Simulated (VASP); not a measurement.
The system is Co.

```
Co
1.0
     0.00000    2.29694    2.29694
     2.29694    0.00000    2.29694
     2.29694    2.29694    0.00000
Co
2
Direct
  0.12500 0.12500 0.12500
  0.87500 0.87500 0.87500
```

This cell differs from its parent crystal: volume scaled by 0.88.

Base run:

* Program: VASP 6.6.1
* Functional: LDA
* Potentials or basis: VASP PAW LDA potentials, release 64 (Co)
* Cutoff: 520 eV
* k mesh: 13 × 13 × 13
* Occupations: fermi-dirac, width 0.1 eV
* Spin: no spin polarisation

Its results: band gap on the k mesh zero (band 9 reaches 9.28 eV, above the bottom of band 10 at 8.17 eV); pressure 24.2 GPa.

Q: The run is repeated on the same cell with these changes: potentials or basis from VASP PAW LDA potentials, release 64 (Co) to VASP PAW LDA potentials, release 64 (Co_sv); cutoff from 520 eV to 600 eV; further incar settings from ALGO = Normal; EDIFF = 1e-06; NBANDS = 16 to ALGO = Normal; EDIFF = 1e-06; NBANDS = 24; valence electrons from 18 to 34. What comes out?

A: Band gap on the k mesh zero (band 17 reaches 10.71 eV, above the bottom of band 18 at 9.58 eV); pressure 24.9 GPa.

Caveats: the run has no spin polarisation.

Timing: of two timed runs behind this (LDA single point; inputs of 2 atoms), the shorter took 26 s of wall time and the longer 1.8 min, on one MPI rank of AMD EPYC 7R43 (Zen 3). Launch command: `mpirun -np 1 vasp_std > vasp.out`. The hosts were shared with other jobs, which can slow a run.
